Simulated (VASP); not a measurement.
# Au (Fm-3m) in VASP: relaxation of cell and atoms with PBE

Aim: the relaxation of cell and atoms of Au with PBE.

Program: VASP 6.6.1. These are calculated values, not measurements. Logs are shortened: lines on timing, memory, paths and dates and some standing lists are left out, and cuts for length are marked.

## (1) The cell of the first run

Symmetry: Fm-3m, No. 225, cubic system. Conventional cell: a = 4.166 Å, b = 4.166 Å, c = 4.166 Å, α = 90.00°, β = 90.00°, γ = 90.00°. Within 3.9 Å of Au (site symmetry m-3m) lie 12 Au at 2.95 Å.

## (2) Relaxation of cell and atoms, PBE

The input, INCAR:

```
  PREC = Accurate
  ENCUT = 500
  EDIFF = 1E-7
  ISMEAR = 0
  SIGMA = 0.1
  LREAL = False
  LASPH = True
  NELM = 120
  ALGO = Normal
  ISIF = 3
  LWAVE = False
  LCHARG = False
  GGA = PE
  IBRION = 2
  NSW = 100
  EDIFFG = -0.002
  GGA_COMPAT = False
  NELMIN = 4
```

The input, KPOINTS:

```
regular mesh
0
Gamma
  18 18 18
```

The input, POSCAR:

```
Au
1.0
    0.0000000000      2.0827552409      2.0827552409
    2.0827552409      0.0000000000      2.0827552409
    2.0827552409      2.0827552409      0.0000000000
Au
1
Direct
    0.0000000000      0.0000000000      0.0000000000
```

Potentials or basis: VASP PAW PBE potentials, release 64 (Au).

Launch:

```bash
$ cat potpaw_PBE.64/Au/POTCAR > POTCAR
$ mpirun -np 1 vasp_std > vasp.out
```

OUTCAR:

```text
PREC = Accurate
   ENCUT = 500
   EDIFF = 1E-7
   ISMEAR = 0
   LREAL = False
   LASPH = True
   NELM = 120
   ISIF = 3
   GGA = PE
   IBRION = 2
   NSW = 100
   EDIFFG = -0.002
   NELMIN = 4

 ion  position               nearest neighbor table
   1  0.000  0.000  0.000-

  LATTYP: Found a face centered cubic cell.
 ALAT       =     4.1655104818

  Lattice vectors:

 A1 = (   0.0000000000,   2.0827552409,   2.0827552409)
 A2 = (   2.0827552409,   0.0000000000,   2.0827552409)
 A3 = (   2.0827552409,   2.0827552409,   0.0000000000)

Analysis of symmetry for initial positions (statically):
=====================================================================
 Subroutine PRICEL returns:
 Original cell was already a primitive cell.

 Routine SETGRP: Setting up the symmetry group for a
 face centered cubic supercell.

 Subroutine GETGRP returns: Found 48 space group operations
 (whereof 48 operations were pure point group operations)
 out of a pool of 48 trial point group operations.

The static configuration has the point symmetry O_h .

Analysis of symmetry for dynamics (positions and initial velocities):
=====================================================================
 Subroutine PRICEL returns:
 Original cell was already a primitive cell.

 Routine SETGRP: Setting up the symmetry group for a
 face centered cubic supercell.

 Subroutine GETGRP returns: Found 48 space group operations
 (whereof 48 operations were pure point group operations)
 out of a pool of 48 trial point group operations.

The dynamic configuration has the point symmetry O_h .

 Subroutine INISYM returns: Found 48 space group operations
 (whereof 48 operations are pure point group operations),
 and found     1 'primitive' translations

----------------------------------------------------------------------------------------

                                     Primitive cell

  volume of cell :      18.0694

  direct lattice vectors                    reciprocal lattice vectors
     0.000000000  2.082755241  2.082755241    -0.240066615  0.240066615  0.240066615
     2.082755241  0.000000000  2.082755241     0.240066615 -0.240066615  0.240066615
     2.082755241  2.082755241  0.000000000     0.240066615  0.240066615 -0.240066615

  length of vectors
     2.945460709  2.945460709  2.945460709     0.415807574  0.415807574  0.415807574

  position of ions in fractional coordinates (direct lattice)
     0.000000000  0.000000000  0.000000000

  ion indices of the primitive-cell ions
   primitive index   ion index
                 1           1

----------------------------------------------------------------------------------------

 KPOINTS: regular mesh

Automatic generation of k-mesh.
 Grid dimensions read from file:
 generate k-points for:   18   18   18

 Generating k-lattice:

  Cartesian coordinates                     Fractional coordinates (reciprocal lattice)
    -0.013337034  0.013337034  0.013337034     0.055555556  0.000000000  0.000000000
     0.013337034 -0.013337034  0.013337034     0.000000000  0.055555556  0.000000000
     0.013337034  0.013337034 -0.013337034     0.000000000  0.000000000  0.055555556

  Length of vectors
     0.023100421  0.023100421  0.023100421

  Shift w.r.t. Gamma in fractional coordinates (k-lattice)
     0.000000000  0.000000000  0.000000000

 Subroutine IBZKPT returns following result:
 ===========================================

 Found    195 irreducible k-points:

 Following reciprocal coordinates:
            Coordinates               Weight
  0.000000  0.000000  0.000000      1.000000
  0.055556  0.000000  0.000000      8.000000
  0.111111  0.000000  0.000000      8.000000
  0.166667  0.000000  0.000000      8.000000
  0.222222  0.000000  0.000000      8.000000
  0.277778  0.000000  0.000000      8.000000
[... 16 lines left out ...]
 -0.277778  0.055556  0.000000     24.000000
 -0.222222  0.055556  0.000000     24.000000
 [... further k-points ...]
   k-points           NKPTS =    195   k-points in BZ     NKDIM =    195   number of bands    NBANDS=      9
   number of dos      NEDOS =    301   number of ions     NIONS =      1
   total plane-waves  NPLWV =  13824
   dimension x,y,z NGX =    24 NGY =   24 NGZ =   24
   dimension x,y,z NGXF=    48 NGYF=   48 NGZF=   48
   ions per type =               1
   NGX,Y,Z   is equivalent  to a cutoff of  13.55, 13.55, 13.55 a.u.
   NGXF,Y,Z  is equivalent  to a cutoff of  27.09, 27.09, 27.09 a.u.
 SYSTEM =  unknown system
   PREC   = accura    normal or accurate (medium, high low for compatibility)
   ISTART =      0    job   : 0-new  1-cont  2-samecut
   ICHARG =      2    charge: 1-file 2-atom 10-const
   ISPIN  =      1    spin polarized calculation?
   LNONCOLLINEAR =      F non collinear calculations
   LSORBIT =      F    spin-orbit coupling
   LASPH  =      T    aspherical Exc in radial PAW
   ENCUT  =  500.0 eV  36.75 Ry    6.06 a.u.   5.37  5.37  5.37*2*pi/ulx,y,z
   NELM   =    120;   NELMIN=  4; NELMDL= -5     # of ELM steps
   EDIFF  = 0.1E-06   stopping-criterion for ELM
   LREAL  =      F    real-space projection
   EDIFFG = -.2E-02   stopping-criterion for IOM
   NSW    =    100    number of steps for IOM
   IBRION =      2    ionic relax: 0-MD 1-quasi-New 2-CG
   NFREE  =      1    steps in history (QN), initial steepest desc. (CG)
   ISIF   =      3    stress and relaxation
   ISYM   =      2    0-nonsym 1-usesym 2-fastsym
   POTIM  = 0.5000    time-step for ionic-motion
   TEBEG  =    0.0;   TEEND  =   0.0 temperature during run
   PSTRESS=    0.0 pullay stress
   NELECT =      11.0000    total number of electrons
   NUPDOWN=      -1.0000    fix difference up-down
   EMIN   =  10.00;   EMAX   =-10.00  energy-range for DOS
   EFERMI =   0.00;   METHOD = LEGACY
   ISMEAR =     0;   SIGMA  =   0.10  broadening in eV -4-tet -1-fermi 0-gaus
   EFERMI_NEDOS =   21; number of points for ismear=-14 and -15
   IALGO  =     38    algorithm
   IMIX   =      4    mixing-type and parameters
     AMIX     =   0.40;   BMIX     =  1.00
     AMIX_MAG =   1.60;   BMIX_MAG =  1.00
  volume/ion in A,a.u.               =      18.07       121.94
  Fermi-wavevector in a.u.,A,eV,Ry     =   1.387472  2.621941 26.192275  1.925078
  Thomas-Fermi vector in A             =   2.511690
   LORBIT       =      0    0 simple, 1 ext, 2 COOP (PROOUT), +10 PAW based schemes
   GGA     = PE    functional components
   LHFCALC =     F    Hartree Fock is set to
   AEXX    =    0.0000 exact exchange contribution
   IVDW    =     0    specifies the selected vdW correction
   LEPSILON=     F    determine dielectric tensor
   LRPA    =     F    only Hartree local field effects (RPA)
 conjugate gradient relaxation of ions
 non-spin polarized calculation
 Gauss-broadening in eV      SIGMA  =   0.10
  energy-cutoff  :      500.00
  volume of cell :       18.07
 maximum number of plane-waves:       473
 NGX is ok and might be reduce to    24

--------------------------------------- Ionic step        1  -------------------------------------------

 number of electron      11.0000001 magnetization

 Free energy of the ion-electron system (eV)
  ---------------------------------------------------
  ext. energy  EPLUGINS =         0.00000000
  ---------------------------------------------------
  free energy    TOTEN  =        -3.22208495 eV

  energy without entropy =       -3.22082668  energy(sigma->0) =       -3.22145582

------------------------ aborting loop because EDIFF is reached ----------------------------------------

  FORCE on cell =-STRESS in cart. coord.  units (eV):
  Direction    XX          YY          ZZ          XY          YZ          ZX
  --------------------------------------------------------------------------------------
  -------------------------------------------------------------------------------------
  Total       -0.1112137     -0.1112137     -0.1112137      0.0000000      0.0000000     -0.0000000
  in kB       -9.8610734     -9.8610734     -9.8610734      0.0000000      0.0000000     -0.0000000
  external PRESSURE =      -9.8610734 kB  Pullay stress =       0.0000000 kB
[... 55 lines left out ...]
  energy  without entropy=       -3.2205622544  energy(sigma->0) =       -3.22120397

--------------------------------------- Ionic step        3  -------------------------------------------

 number of electron      11.0000002 magnetization

 Free energy of the ion-electron system (eV)
  ---------------------------------------------------
  ext. energy  EPLUGINS =         0.00000000
  ---------------------------------------------------
  free energy    TOTEN  =        -3.22248873 eV

  energy without entropy =       -3.22121948  energy(sigma->0) =       -3.22185411

 E-fermi :   8.5939     XC(G=0): -12.4108

 val. band max:        8.5790793036   @ k =   0.5000   0.2778   0.1111
 cond. band min:       8.6219864153   @ k =   0.5000   0.1667   0.0556
 fundamental gap:      0.0429071117
 Fermi energy:         8.5938900196

 k-point     1 :       0.0000    0.0000    0.0000
  band No.  band energies     occupation
      1      -0.6834      2.00000
      2       4.2156      2.00000
      3       4.2156      2.00000
      4       4.2156      2.00000
      5       5.5984      2.00000
      6       5.5984      2.00000
      7      23.2210      0.00000
      8      26.9246      0.00000
      9      26.9246      0.00000
[... 265 lines left out ...]
 k-point    24 :      -0.2222    0.0556    0.0000
  band No.  band energies     occupation
      1       1.0400      2.00000
      2       3.9852      2.00000
      3       4.4991      2.00000
      4       4.5315      2.00000
      5       5.5187      2.00000
      6       5.9582      2.00000
      7      19.8867      0.00000
      8      24.1369      0.00000
      9      26.6769      0.00000

 [... further k-points ...]

------------------------ aborting loop because EDIFF is reached ----------------------------------------

  FORCE on cell =-STRESS in cart. coord.  units (eV):
  Direction    XX          YY          ZZ          XY          YZ          ZX
  --------------------------------------------------------------------------------------
  -------------------------------------------------------------------------------------
  Total        0.0012323      0.0012323      0.0012323      0.0000000      0.0000000      0.0000000
  in kB        0.1100518      0.1100518      0.1100518      0.0000000      0.0000000      0.0000000
  external PRESSURE =       0.1100518 kB  Pullay stress =       0.0000000 kB
[... 16 lines left out ...]
  FREE ENERGIE OF THE ION-ELECTRON SYSTEM (eV)
  ---------------------------------------------------
  free  energy   TOTEN  =        -3.2224887344 eV

  energy  without entropy=       -3.2212194803  energy(sigma->0) =       -3.22185411

 reached required accuracy - stopping structural energy minimisation
```

It took 38 s on 1 thread of Intel Xeon 8481C, shared host; peak memory 0.17 GiB.

Results:

```
Free energy                           : -3.2225 eV
Relaxed volume                        : 17.94 Å³/atom
Relaxed cell                          : a = 2.938 Å, b = 2.938 Å, c = 2.938 Å, α = 60.00°, β = 60.00°, γ = 60.00°
Space group after relaxing (to 0.1 Å) : Fm-3m (No. 225)
Energy gained by relaxing             : 0.4 meV/atom
Ionic steps                           : 3
Pressure after relaxing               : 0.0 GPa
Band gap on the k mesh                : zero (an odd number of electrons rules out a gap without spin polarisation)
```

Step by step:
```
step  energy change (eV)  largest force (eV/Å)  pressure (GPa)  volume (Å³)
   1              0.0000                0.0000           -0.99        18.07
   2              0.0002                0.0000            1.31        17.78
   3             -0.0004                0.0000            0.01        17.94
```

Final structure:
```
Au
1.0
     0.00000    2.07777    2.07777
     2.07777    0.00000    2.07777
     2.07777    2.07777    0.00000
Au
1
Direct
  0.00000 0.00000 0.00000
```

Levels at points of the mesh, in eV from the Fermi level:
```tsv
k point	band 4	band 5	band 6	band 7	band 8	band 9
(0.00, 0.00, 0.00)	-4.38	-3.00	-3.00	14.63	18.33	18.33
(0.50, 0.00, 0.00)	-1.90	-1.90	-0.67	2.85	14.07	16.79
(0.50, 0.50, 0.00)	-1.61	-1.61	1.21	5.41	9.91	9.91
```

Caveat: spin-orbit coupling is left out, which moves the levels of the heavy elements.

The gap in the log of VASP goes by the Fermi energy; the results here count the filled bands.